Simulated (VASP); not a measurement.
Set up this calculation in VASP 6.6.1, as the native input.

- Task: single point
- Functional: PBEsol
- Potentials or basis: VASP PAW PBE potentials, release 64 (Ti_sv, O)
- Cutoff: 520 eV
- k mesh: 1 × 1 × 1, shifted
- Occupations: fermi-dirac, width 0.05 eV
- Spin: no spin polarisation
- Dipole correction: no
- Further INCAR settings: LREAL = Auto; ALGO = Normal; EDIFF = 1e-06; NBANDS = 333; ISYM = 0

The structure of Ti24O49 (a cell with a defect) lies in POSCAR:

```
Ti24O49
1.0
    9.1828280000      0.0000000000      0.0000000000
    0.0000000000      9.1828280000      0.0000000000
    0.0000000000      0.0000000000      8.8166120000
Ti O
24 49
Direct
    0.9961220000      0.9966410000      0.0003920000
    0.9978660000      0.0016990000      0.3312400000
    0.9979960000      0.9981460000      0.6656980000
    0.9903910000      0.5013390000      0.0057870000
    0.0025870000      0.5063910000      0.3329190000
    0.0108950000      0.4836580000      0.6799340000
    0.4977350000      0.9963410000      0.9984190000
    0.4932530000      0.0067170000      0.3315750000
    0.5049740000      0.9960680000      0.6650480000
    0.4970430000      0.4973950000      0.9944320000
    0.4935170000      0.5048410000      0.3292090000
    0.5024720000      0.4977980000      0.6630540000
    0.2452530000      0.2512510000      0.1655370000
    0.2497190000      0.2503710000      0.5000130000
    0.2534690000      0.2406170000      0.8332540000
    0.2481040000      0.7498870000      0.1636750000
    0.2523340000      0.7529390000      0.5001440000
    0.2463270000      0.7468500000      0.8316760000
    0.7433200000      0.2514890000      0.1651460000
    0.7528190000      0.2527850000      0.4950510000
    0.7480520000      0.2435600000      0.8315900000
    0.7387320000      0.7521820000      0.1640360000
    0.7467120000      0.7541550000      0.4965010000
    0.7520600000      0.7465560000      0.8307850000
    0.1504440000      0.1505860000      0.9995420000
    0.1488320000      0.1509800000      0.3324520000
    0.1491250000      0.1526350000      0.6663400000
    0.1492070000      0.6530150000      0.9995160000
    0.1553030000      0.6503540000      0.3304210000
    0.1608850000      0.6453110000      0.6694750000
    0.6494650000      0.1505030000      0.9963990000
    0.6484700000      0.1518020000      0.3340740000
    0.6515870000      0.1506940000      0.6642440000
    0.6497510000      0.6510370000      0.9986620000
    0.6315890000      0.6641370000      0.3227000000
    0.6515620000      0.6514640000      0.6653810000
    0.3467920000      0.3445220000      0.0000550000
    0.3433940000      0.3474000000      0.3326960000
    0.3448540000      0.3470240000      0.6654420000
    0.3474680000      0.8471420000      0.9998700000
    0.3475190000      0.8471540000      0.3327250000
    0.3470200000      0.8479480000      0.6656180000
    0.8455310000      0.3467780000      0.9994110000
    0.8520660000      0.3330990000      0.3251510000
    0.8501140000      0.3443790000      0.6675560000
    0.8455750000      0.8461360000      0.9965390000
    0.8451350000      0.8436010000      0.3323880000
    0.8384380000      0.8559260000      0.6700060000
    0.0939530000      0.4036830000      0.1691170000
    0.0915820000      0.4005560000      0.4983640000
    0.1008770000      0.4014700000      0.8413360000
    0.0964190000      0.9005720000      0.1666320000
    0.0956470000      0.8992640000      0.5006830000
    0.0958610000      0.8993840000      0.8306730000
    0.5969090000      0.4018920000      0.1676220000
    0.5962930000      0.4013130000      0.4962260000
    0.5968580000      0.3998880000      0.8309140000
    0.5975500000      0.9078580000      0.1640550000
    0.5956600000      0.9020380000      0.4977600000
    0.5935270000      0.8997580000      0.8331250000
    0.3982780000      0.0976880000      0.1658990000
    0.3993190000      0.0973920000      0.5000060000
    0.4014950000      0.0971400000      0.8307080000
    0.3967670000      0.5936820000      0.1612920000
    0.4006990000      0.5963120000      0.5003620000
    0.4031030000      0.5962160000      0.8331010000
    0.8984120000      0.0910650000      0.1643250000
    0.9001660000      0.0952580000      0.4987930000
    0.9020540000      0.0977320000      0.8341470000
    0.8990850000      0.5993490000      0.1658440000
    0.9426840000      0.6391940000      0.5284990000
    0.9016530000      0.5941190000      0.8322800000
    0.8302850000      0.5555580000      0.4567910000
```

These files were run (other wordings do the same):

INCAR

```
SYSTEM = Ti24O49
ALGO = Normal
EDIFF = 1E-6
ENCUT = 520
GGA = PS
GGA_COMPAT = .FALSE.
ISIF = 2
ISMEAR = -1
ISYM = 0
LASPH = .TRUE.
LCHARG = .FALSE.
LREAL = Auto
LWAVE = .FALSE.
NBANDS = 333
NELM = 120
PREC = Accurate
SIGMA = 0.05
```

KPOINTS

```
Automatic mesh
0
Gamma
  1 1 1
  0.25 0.25 0.25
```

Potentials or basis: VASP PAW PBE potentials, release 64 (Ti_sv, O).

Run with:

```bash
$ cat potpaw_PBE.64/Ti_sv/POTCAR potpaw_PBE.64/O/POTCAR > POTCAR
$ mpirun -np 1 vasp_std > vasp.out
```

It gave:

```yaml
Pressure: 2.4 GPa
Largest_force: 0.336 eV/Å
Band_gap_on_the_k_mesh: 2.17 eV
```

Caveat: the PAW data sets were made with another functional, which shifts forces and pressure a little.

Run time: 75 min on 1 thread of Intel(R) Xeon(R) Platinum 8375C CPU @ 2.90GHz (Ice Lake), on a shared host, peak memory 1.1 GiB.
